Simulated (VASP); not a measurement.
Set up this calculation in VASP 6.6.1, as the native input.

```
Task                   : relaxation of cell and atoms
Functional             : PBEsol
Potentials or basis    : VASP PAW PBE potentials, release 64 (Cs_sv, Br)
Cutoff                 : 500 eV
k mesh                 : 6 × 6 × 6
Occupations            : gaussian, width 0.02 eV
Spin                   : no spin polarisation
Dipole correction      : no
Further INCAR settings : ALGO = Normal; EDIFF = 1e-07; IBRION = 2; EDIFFG = -0.005; NSW = 100; ISIF = 3
```

The structure of CsBr lies in POSCAR:

```
CsBr
1.0
    4.2860000000      0.0000000000      0.0000000000
    0.0000000000      4.2860000000      0.0000000000
    0.0000000000      0.0000000000      4.2860000000
Cs Br
1 1
Direct
    0.0000000000      0.0000000000      0.0000000000
    0.5000000000      0.5000000000      0.5000000000
```

One way to write it, as run:

INCAR

```
SYSTEM = CsBr
PREC = Accurate
ENCUT = 500
EDIFF = 1E-7
ISMEAR = 0
SIGMA = 0.02
LREAL = .False.
LASPH = .True.
NELM = 120
ALGO = Normal
ISIF = 3
LWAVE = .False.
LCHARG = .False.
GGA = PS
IBRION = 2
NSW = 100
EDIFFG = -0.005
GGA_COMPAT = .False.
NELMIN = 4
```

KPOINTS

```
Automatic mesh
0
Gamma
  6 6 6
  0 0 0
```

Potentials or basis: VASP PAW PBE potentials, release 64 (Cs_sv, Br).

Run with:

```sh
$ cat potpaw_PBE.64/Cs_sv/POTCAR potpaw_PBE.64/Br/POTCAR > POTCAR
$ mpirun -np 1 vasp_std > vasp.out
```

It gave:

The relaxed volume is 38.32 Å³/atom, the relaxed cell is a = 4.248 Å, b = 4.248 Å, c = 4.248 Å, α = 90.00°, β = 90.00°, γ = 90.00° and the space group after relaxing (to 0.1 Å) is Pm-3m (No. 221). The energy gained by relaxing is 1.3 meV/atom and the ionic steps are 4. The pressure after relaxing is 0.0 GPa and the band gap on the k mesh is 4.42 eV.

Caveat: the PAW data sets were made with another functional, which shifts forces and pressure a little; spin-orbit coupling is left out, which moves the levels of the heavy elements.

Run time: 63 s on 1 thread of AMD EPYC 7R13, on a shared host, peak memory 0.16 GiB.
